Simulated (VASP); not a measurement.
Here is a VASP 6.6.1 calculation.

File INCAR:

```
ALGO = Normal ; EDIFF = 1E-6
ENCUT = 520 ; GGA = PS
ISIF = 2 ; ISMEAR = -1
LASPH = True ; LCHARG = False
LREAL = False ; LWAVE = False
NBANDS = 9 ; NELM = 60
PREC = Accurate ; SIGMA = 0.1
```

File KPOINTS:

```
k-points
0
Gamma
  24 24 12
```

The input POSCAR:

```
Be
1.0
    2.1520676201      0.0000000000      0.0000000000
   -1.0760338101      1.8637452296      0.0000000000
    0.0000000000      0.0000000000      3.4091684359
Be
2
Direct
    0.3333333333      0.6666666667      0.2500000000
    0.6666666667      0.3333333333      0.7500000000
```

Potentials or basis: VASP PAW PBE potentials, release 64 (Be).

The run is started by

```sh
$ cat potpaw_PBE.64/Be/POTCAR > POTCAR
$ mpirun -np 1 vasp_std > vasp.out
```

What does it give for the pressure?

21.7 GPa.

Estimate the band gap on the k mesh.

zero (bands 2 and 3 overlap by 2.23 eV).

Stress tensor (GPa, compression positive):
```
21.71  0.00  0.00
 0.00 21.71  0.00
 0.00  0.00 21.79
```

Caveat: the cell stands under pressure; the PAW data sets were made with another functional, which shifts forces and pressure a little.

Timing: the PBEsol single point behind this (2 atoms in its input) took 9.3 s (wall time) on one MPI rank of Intel Xeon 8481C. The host was shared with other jobs, which can slow a run.
